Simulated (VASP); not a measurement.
# In32AgO48 (a cell with a defect) in VASP: single point with r2SCAN

Aim: the single point of In32AgO48 (a cell with a defect) with r2SCAN.

All numbers are computed with VASP 6.6.1; they aren't measurements. Logs are shortened: lines on timing, memory, paths and dates and some standing lists are left out, and cuts for length are marked.

## Step 1: The cell of the first run

The cell holds a defect, 81 atoms: a = 10.289 Å, b = 10.289 Å, c = 10.289 Å, α = 90.00°, β = 90.00°, γ = 90.00°.

## Step 2: Single point, r2SCAN

POSCAR reads:

```
In32AgO48
1.0
   10.2885650300      0.0000000000      0.0000000000
    0.0000000000     10.2885650300      0.0000000000
    0.0000000000      0.0000000000     10.2885650300
In O Ag
32 48 1
Direct
    0.0006202700      0.7499577900      0.5351241700
    0.4994914500      0.2530891900      0.0316458600
   -0.0021404400      0.2504128100      0.4679039000
    0.4995476800      0.7522018600      0.9637385700
    0.2483426100      0.7492812700      0.2514624600
    0.7568368500      0.2525004000      0.7551349900
    0.2446144600      0.2494348800      0.7527730900
    0.7531313000      0.7547265300      0.2520132700
    0.0367650600      0.5023830200      0.2514162900
    0.5353793800     -0.0040607300      0.7548183800
    0.4641700000     -0.0080805000      0.2439059800
    0.9685438200      0.5029060400      0.7519189800
    0.0006418700      0.7507928800      0.0363244400
    0.5058115900      0.2485222000      0.5807433800
   -0.0016372300      0.2501916700      0.9631425200
    0.4996475500      0.7512974600      0.4675540900
    0.2416298100      0.0263739700      0.5033763800
    0.7537021500      0.5389301000     -0.0015553400
    0.0316569800     -0.0016546100      0.7524595200
    0.5413807900      0.5205070400      0.2389315100
    0.2489961900      0.7473483500      0.7501610900
    0.7580972400      0.2569824500      0.2452183100
    0.2227495800      0.2323954200      0.2348349400
    0.7511599600      0.7535485200      0.7514037100
    0.4649810500      0.5053074400      0.7537605100
    0.9591393800     -0.0017811800      0.2504314100
    0.2503170800      0.4664922600     -0.0001217800
    0.7487703000      0.9676766700      0.5001324500
    0.2474535600      0.9629589200     -0.0019643600
    0.7578842000      0.4749104700      0.5024761600
    0.2518761700      0.5309100800      0.4978262500
    0.7473184200      0.0372938800      0.0025122700
    0.3596761600      0.1262016200      0.3691493500
    0.8912352900      0.6577952500      0.8830606200
    0.1591869100      0.3770670700      0.3860774300
    0.6552444200      0.8847149100      0.8923168300
    0.3449075500      0.6186287800      0.8916988100
    0.8384165900      0.1206520800      0.3898819500
    0.1086160500      0.1529960100      0.6184657800
    0.6162490400      0.6662319900      0.1133923500
    0.3420824800      0.1172838500      0.1022630900
    0.8477965800      0.6215049500      0.6137034600
    0.3896299200      0.6531443200      0.6170155900
    0.8900499000      0.1565842700      0.1167017500
    0.1034342500      0.1051354400      0.3484703200
    0.6180943000      0.6141835900      0.8455583200
    0.3850736700      0.6095993900      0.3431304200
    0.8817457300      0.1096893300      0.8476634500
    0.3813126300      0.8880740700      0.8446762300
    0.8898574300      0.3932917400      0.3473529900
    0.3876032100      0.8426577700      0.1163872500
    0.8917482000      0.3483311000      0.6195691600
    0.1175848900      0.3908784600      0.8464133300
    0.6161654100      0.8930889000      0.3453210300
    0.1162540100      0.8901868900      0.1561125200
    0.6229941200      0.3963606900      0.6633437400
    0.1111885900      0.6534000800      0.3847173900
    0.6100114800      0.1575170900      0.8827246300
    0.1096520400      0.8434410600      0.8830373900
    0.6362206400      0.3647595100      0.3790165800
    0.3418252200      0.8749240900      0.3938566000
    0.8480168900      0.3855345100      0.8912318900
    0.3440896100      0.3822858300      0.6165280000
    0.8437925600      0.8852983700      0.1102544400
    0.1556268900      0.6166857900      0.1110677300
    0.6599380900      0.1167935500      0.6201538300
    0.1192724300      0.6080380300      0.6538279100
    0.6136376000      0.1164108200      0.1573451100
    0.3888898600      0.3457033000      0.8804814900
    0.8901214900      0.8464125300      0.3852871300
    0.1517430400      0.8795688100      0.6142238700
    0.6561107800      0.3892821100      0.1072006200
    0.1516110000      0.1164621700      0.8901746500
    0.6580042600      0.6259256900      0.3909397600
    0.3800938200      0.1050563200      0.6598988800
    0.8837956200      0.6128493300      0.1564788300
    0.3852565600      0.3923237200      0.1510579200
    0.8815272100      0.8917820300      0.6549542500
    0.1050092400      0.3470581000      0.1134613700
    0.6102429200      0.8469300000      0.6183231500
    0.4585982000      0.2917023100      0.3451227800
```

INCAR.step1 reads:

```
SYSTEM = In32AgO48
ALGO = Normal
EDIFF = 1E-5
ENCUT = 580
GGA = PE
GGA_COMPAT = .False.
ISMEAR = -1
LASPH = .True.
LCHARG = .False.
LREAL = Auto
LWAVE = .True.
NBANDS = 404
NCORE = 4
NELECT = 714.0
NELM = 120
PREC = Accurate
SIGMA = 0.01
```

INCAR.step2 reads:

```
SYSTEM = In32AgO48
ALGO = Normal
EDIFF = 1E-6
ENCUT = 580
GGA_COMPAT = .False.
ISIF = 2
ISMEAR = -1
ISTART = 1
LASPH = .True.
LCHARG = .True.
LELF = .True.
LMIXTAU = .True.
LREAL = Auto
LVHAR = .True.
LWAVE = .False.
METAGGA = R2SCAN
NBANDS = 404
NCORE = 4
NELECT = 714.0
NELM = 120
PREC = Accurate
SIGMA = 0.01
```

KPOINTS reads:

```
k-points
0
Gamma
  1 1 1
  0 0 0
```

Potentials or basis: VASP PAW PBE potentials, release 64 (In_d, O, Ag).

On the command line:

```sh
$ cat potpaw_PBE.64/In_d/POTCAR potpaw_PBE.64/O/POTCAR potpaw_PBE.64/Ag/POTCAR > POTCAR
$ cp INCAR.step1 INCAR
$ mpirun -np 4 vasp_gam > vasp.out
$ cp INCAR.step2 INCAR
$ mpirun -np 4 vasp_gam > vasp.out
```

OUTCAR:

```text
SYSTEM = In32AgO48
   EDIFF = 1E-6
   ENCUT = 580
   ISIF = 2
   ISMEAR = -1
   ISTART = 1
   LASPH = .True.
   LREAL = Auto
   METAGGA = R2SCAN
   NELECT = 714.0
   NELM = 120
   PREC = Accurate

 ion  position               nearest neighbor table
   1  0.001  0.750  0.535-  70 2.16  57 2.16  71 2.20  42 2.21  67 2.26  78 2.27  21 3.38  24 3.40
                            12 3.40  19 3.41  28 3.44  31 3.45  17 3.79  30 3.79   8 3.87   5 3.87
   2  0.499  0.253  0.032-  58 2.15  69 2.15  77 2.22  68 2.24  41 2.26  72 2.27  81 3.28  27 3.39
                            32 3.39  22 3.45  11 3.48  20 3.51  23 3.54  25 3.88   6 3.89   7 3.89
   3  0.998  0.250  0.468-  52 2.15  39 2.17  45 2.22  50 2.22  38 2.26  35 2.27  23 3.34  22 3.37
                            30 3.40  17 3.43   9 3.44  26 3.45   6 3.86   7 3.88  28 3.89  31 3.91
   4  0.500  0.752  0.964-  40 2.14  51 2.16  49 2.22  36 2.23  37 2.23  46 2.23  10 3.32  25 3.35
                            24 3.39  21 3.39  29 3.40  18 3.43  20 3.73  11 3.81  32 3.91  27 3.92
   5  0.248  0.749  0.251-  61 2.18  57 2.20  65 2.20  51 2.22  55 2.22  47 2.22  11 3.34   9 3.35
                            13 3.38  31 3.39  16 3.41  29 3.41  20 3.83  17 3.85   1 3.87  27 3.89
   6  0.757  0.253  0.755-  62 2.17  48 2.17  52 2.20  66 2.21  58 2.23  56 2.23  14 3.15  15 3.28
                            12 3.37  32 3.37  30 3.46  10 3.49  19 3.85   3 3.86  18 3.87   2 3.89
   7  0.245  0.249  0.753-  53 2.18  73 2.19  39 2.20  63 2.21  69 2.22  75 2.25  14 3.22  15 3.33
                            27 3.38  19 3.39  17 3.44  25 3.47  12 3.86   3 3.88  29 3.88   2 3.89
   8  0.753  0.755  0.252-  70 2.18  74 2.18  64 2.19  40 2.20  76 2.21  54 2.22  20 3.25  26 3.28
                            28 3.36  13 3.38  16 3.42  18 3.43  11 3.85  30 3.86   1 3.87  32 3.88
   9  0.037  0.502  0.251-  50 2.13  76 2.17  57 2.21  65 2.23  79 2.25  35 2.27   5 3.35  23 3.38
                            31 3.38  13 3.40  27 3.41   3 3.44  22 3.82  30 3.87   1 3.89   8 3.91
  10  0.535  0.996  0.755-  49 2.14  75 2.18  36 2.20  80 2.22  58 2.25  66 2.26  14 3.17   4 3.32
                            24 3.34  32 3.38  28 3.43   6 3.49  29 3.89  16 3.90  21 3.90   2 3.90
  11  0.464  0.992  0.244-  54 2.14  51 2.17  33 2.17  68 2.19  41 2.32  61 2.33  81 3.26   5 3.34
                            29 3.39  16 3.40   2 3.48  23 3.51  17 3.53   4 3.81   8 3.85  32 3.86
  12  0.969  0.503  0.752-  67 2.14  53 2.15  34 2.23  52 2.24  62 2.25  42 2.25  30 3.37   6 3.37
                            18 3.38   1 3.40  15 3.40  24 3.41  21 3.83   7 3.86  27 3.88  13 3.90
  13  0.001  0.751  0.036-  59 2.16  34 2.16  76 2.23  55 2.23  65 2.24  64 2.26  18 3.37  29 3.37
                             5 3.38   8 3.38  26 3.39   9 3.40  19 3.89  12 3.90  24 3.90  21 3.90
  14  0.506  0.249  0.581-  56 2.12  75 2.12  66 2.13  63 2.19  81 2.51  60 2.75  33 2.93   6 3.15
                            10 3.17  25 3.21   7 3.22  30 3.58  17 3.64  28 3.91  31 4.00
  15  0.998  0.250  0.963-  79 2.14  44 2.16  62 2.21  48 2.22  73 2.22  53 2.25   6 3.28   7 3.33
                            19 3.40  12 3.40  32 3.41  27 3.44  23 3.63  22 3.81  18 3.91  29 3.93
  16  0.500  0.751  0.468-  43 2.16  80 2.16  61 2.20  74 2.22  54 2.27  47 2.27  20 3.37  11 3.40
                             5 3.41  28 3.41   8 3.42  31 3.43  21 3.89  17 3.90  25 3.90  10 3.90
  17  0.242  0.026  0.503-  33 2.11  71 2.11  61 2.18  39 2.23  45 2.28  75 2.30  19 3.36   3 3.43
                             7 3.44  23 3.49  11 3.53  14 3.64   1 3.79  21 3.83   5 3.85  16 3.90
  18  0.754  0.539  0.998-  72 2.15  62 2.16  34 2.22  76 2.24  46 2.24  40 2.26  20 3.31  24 3.37
                            13 3.37  12 3.38   8 3.43   4 3.43  22 3.86   6 3.87  25 3.91  15 3.91
  19  0.032  0.998  0.752-  78 2.14  48 2.16  59 2.23  73 2.24  71 2.25  39 2.25  17 3.36  29 3.38
                             7 3.39  15 3.40   1 3.41  21 3.42  24 3.83   6 3.85  13 3.89  28 3.91
  20  0.541  0.521  0.239-  40 2.12  47 2.14  72 2.25  74 2.25  77 2.27  60 2.37  81 2.73   8 3.25
                            18 3.31  16 3.37   2 3.51  22 3.51  30 3.54   4 3.73   5 3.83  27 3.91
  21  0.249  0.747  0.750-  71 2.19  67 2.20  37 2.20  49 2.21  59 2.21  43 2.22  25 3.34  29 3.38
                             1 3.38   4 3.39  19 3.42  31 3.42  12 3.83  17 3.83  27 3.87  16 3.89
  22  0.758  0.257  0.245-  44 2.16  60 2.17  38 2.21  50 2.22  72 2.23  68 2.26  81 3.27   3 3.37
                            32 3.37  26 3.37   2 3.45  30 3.47  20 3.51  15 3.81   9 3.82  18 3.86
  23  0.223  0.232  0.235-  79 2.10  45 2.14  41 2.18  35 2.25  33 2.26  77 2.50  81 2.75   3 3.34
[... 61 lines left out ...]
  75  0.380  0.105  0.660-  14 2.12  10 2.18   7 2.25  17 2.30
  76  0.884  0.613  0.156-   9 2.17   8 2.21  13 2.23  18 2.24
  77  0.385  0.392  0.151-  27 2.22   2 2.22  20 2.27  81 2.37  23 2.50
  78  0.882  0.892  0.655-  19 2.14  24 2.19  28 2.24   1 2.27
[... 274 lines left out ...]
   EDIFF  = 0.1E-05   stopping-criterion for ELM
   LREAL  =      T    real-space projection
   EDIFFG = 0.1E-04   stopping-criterion for IOM
   NSW    =      0    number of steps for IOM
   IBRION =     -1    ionic relax: 0-MD 1-quasi-New 2-CG
   NFREE  =      0    steps in history (QN), initial steepest desc. (CG)
   ISIF   =      2    stress and relaxation
   ISYM   =      2    0-nonsym 1-usesym 2-fastsym
   POTIM  = 0.5000    time-step for ionic-motion
   TEBEG  =    0.0;   TEEND  =   0.0 temperature during run
   PSTRESS=    0.0 pullay stress
   NELECT =     714.0000    total number of electrons
   NUPDOWN=      -1.0000    fix difference up-down
   EMIN   =  10.00;   EMAX   =-10.00  energy-range for DOS
   EFERMI =   0.00;   METHOD = LEGACY
   ISMEAR =    -1;   SIGMA  =   0.01  broadening in eV -4-tet -1-fermi 0-gaus
   EFERMI_NEDOS =   21; number of points for ismear=-14 and -15
   IALGO  =     38    algorithm
   IMIX   =      4    mixing-type and parameters
     AMIX     =   0.40;   BMIX     =  1.00
     AMIX_MAG =   1.60;   BMIX_MAG =  1.00
  volume/ion in A,a.u.               =      13.45        90.74
  Fermi-wavevector in a.u.,A,eV,Ry     =   1.422174  2.687519 27.518860  2.022579
  Thomas-Fermi vector in A             =   2.542906
   LORBIT       =      0    0 simple, 1 ext, 2 COOP (PROOUT), +10 PAW based schemes
   METAGGA = R2SCAN    functional components
   LHFCALC =     F    Hartree Fock is set to
   AEXX    =    0.0000 exact exchange contribution
   IVDW    =     0    specifies the selected vdW correction
   LEPSILON=     F    determine dielectric tensor
   LRPA    =     F    only Hartree local field effects (RPA)
 non-spin polarized calculation
  energy-cutoff  :      580.00
  volume of cell :     1089.09
 maximum number of plane-waves:     17253
 NGX is ok and might be reduce to    84
   NGX = 41   NGY = 41   NGZ = 41

 number of electron     714.0000052 magnetization

 Free energy of the ion-electron system (eV)
  ---------------------------------------------------
  ext. energy  EPLUGINS =         0.00000000
  ---------------------------------------------------
  free energy    TOTEN  =     -1179.87164408 eV

  energy without entropy =    -1179.87164408  energy(sigma->0) =    -1179.87164408

 E-fermi :   5.2612     XC(G=0): -11.5409

 val. band max:        4.9908948895   @ k =   0.0000   0.0000   0.0000
 cond. band min:       6.2024377156   @ k =   0.0000   0.0000   0.0000
 fundamental gap:      1.2115428260
 Fermi energy:         5.2612320496

 k-point     1 :       0.0000    0.0000    0.0000
  band No.  band energies     occupation
      1     -13.7898      2.00000
      2     -13.5501      2.00000
      3     -13.4646      2.00000
      4     -13.3913      2.00000
      5     -13.3621      2.00000
      6     -13.2973      2.00000
[... 361 lines left out ...]
    368      10.6165      0.00000
    369      10.6754      0.00000
 [bands above 369 left out]

------------------------ aborting loop because EDIFF is reached ----------------------------------------

  FORCE on cell =-STRESS in cart. coord.  units (eV):
  Direction    XX          YY          ZZ          XY          YZ          ZX
  --------------------------------------------------------------------------------------
  -------------------------------------------------------------------------------------
  Total      -25.6047145    -28.4008206    -27.9012672      7.0568378     -1.5842295      1.6076886
  in kB      -37.6674395    -41.7808287    -41.0459290     10.3814088     -2.3305813      2.3650923
  external PRESSURE =     -40.1647324 kB  Pullay stress =       0.0000000 kB

 VOLUME and BASIS-vectors are now :
 -----------------------------------------------------------------------------
  energy-cutoff  :      580.00
  volume of cell :     1089.09
      direct lattice vectors                 reciprocal lattice vectors
    10.288565030  0.000000000  0.000000000     0.097195284  0.000000000  0.000000000
     0.000000000 10.288565030  0.000000000     0.000000000  0.097195284  0.000000000
     0.000000000  0.000000000 10.288565030     0.000000000  0.000000000  0.097195284

 POSITION                                       TOTAL-FORCE (eV/Angst)
 -----------------------------------------------------------------------------------
      0.00638      7.71599      5.50566         0.003862      0.001341     -0.000917
      5.13905      2.60392      0.32559        -0.013164      0.001396     -0.010793
     10.26654      2.57639      4.81406         0.008351     -0.003003     -0.009020
      5.13963      7.73908      9.91549         0.013653      0.002007      0.006634
      2.55509      7.70903      2.58719         0.009147      0.008205      0.025601
      7.78677      2.59787      7.76926         0.015397      0.003845      0.001107
[... 73 lines left out ...]
      6.27852      8.71369      6.36166         0.032505      0.024811      0.000303
      4.71832      3.00120      3.55082         0.020256     -0.000536      0.050192
 -----------------------------------------------------------------------------------
    total drift:                               -0.002953     -0.004668      0.029941

  FREE ENERGIE OF THE ION-ELECTRON SYSTEM (eV)
  ---------------------------------------------------
  free  energy   TOTEN  =     -1179.8716440792 eV

  energy  without entropy=    -1179.8716440792  energy(sigma->0) =    -1179.87164408
```

Wall time 23 min (4 MPI ranks of Intel Xeon Platinum 8375C at 2.90GHz (Ice Lake), shared host); peak memory 0.49 GiB.

Results:

```yaml
Free_energy: -1179.8716 eV
Largest_force: 0.113 eV/Å
```

Forces in eV/Å, atoms in the order of the input:
```
In   0.004  0.001 -0.001
In  -0.013  0.001 -0.011
In   0.008 -0.003 -0.009
In   0.014  0.002  0.007
In   0.009  0.008  0.026
In   0.015  0.004  0.001
In  -0.018  0.002 -0.004
In  -0.011 -0.002  0.006
In  -0.013 -0.009 -0.005
In   0.001 -0.025  0.009
In  -0.047  0.023  0.067
In   0.004  0.000 -0.003
In  -0.004 -0.005 -0.014
In  -0.021  0.032 -0.001
In   0.005  0.016  0.008
In  -0.019  0.005 -0.012
In   0.051  0.014 -0.080
In   0.004  0.013 -0.011
In  -0.002 -0.005 -0.007
In   0.007 -0.021  0.053
In  -0.007  0.010 -0.006
In  -0.009  0.017  0.066
In   0.040 -0.008  0.083
In   0.006 -0.006 -0.006
In   0.008  0.019 -0.006
In   0.015  0.004  0.021
In  -0.012  0.009  0.019
In   0.016 -0.015  0.009
In  -0.002 -0.001 -0.006
In  -0.028 -0.045 -0.052
In  -0.001  0.009  0.002
In   0.014 -0.021 -0.015
O   -0.051 -0.003 -0.039
O   -0.041 -0.033  0.021
O   -0.016  0.021 -0.038
O   -0.034  0.027 -0.045
O    0.028 -0.019 -0.040
O    0.021 -0.028 -0.035
O    0.032 -0.026  0.004
O    0.012 -0.048  0.005
O   -0.002  0.002  0.038
O    0.018 -0.027  0.019
O   -0.023 -0.027  0.006
O   -0.049 -0.011 -0.010
O   -0.057  0.046 -0.031
O   -0.019  0.038  0.023
O    0.030  0.000  0.006
O    0.007  0.054  0.020
O    0.026 -0.036  0.031
O    0.063 -0.033 -0.006
O   -0.017  0.038 -0.013
O   -0.031  0.019  0.001
O   -0.011 -0.044  0.019
O   -0.004 -0.032  0.008
O   -0.013 -0.035 -0.040
O   -0.061 -0.093 -0.019
O    0.027 -0.030  0.000
O    0.029 -0.017  0.016
O    0.039  0.029  0.027
O    0.019  0.054 -0.034
O    0.028 -0.070 -0.051
O    0.015  0.003 -0.034
O    0.064 -0.021  0.043
O    0.021  0.025  0.053
O   -0.025 -0.002  0.042
O   -0.074  0.026  0.040
O   -0.016  0.035 -0.007
O   -0.009  0.044 -0.038
O   -0.017  0.012  0.005
O   -0.040  0.021 -0.010
O   -0.019  0.023  0.027
O   -0.030  0.022  0.037
O   -0.018 -0.011 -0.029
O   -0.024  0.027 -0.056
O    0.064  0.086 -0.014
O    0.019  0.041 -0.033
O    0.027 -0.048 -0.030
O    0.006 -0.029 -0.007
O    0.045 -0.019 -0.011
O    0.033  0.025  0.000
Ag   0.020 -0.001  0.050
```

Caveat: the k points lie up to 0.61 Å⁻¹ apart; the cell carries a net charge on a neutralising background, which shifts energy and pressure; the cell is charged against a uniform background, so pressure and absolute levels hang on convention; the PAW data sets were made with another functional, which shifts forces and pressure a little; spin-orbit coupling is left out, which moves the levels of the heavy elements.
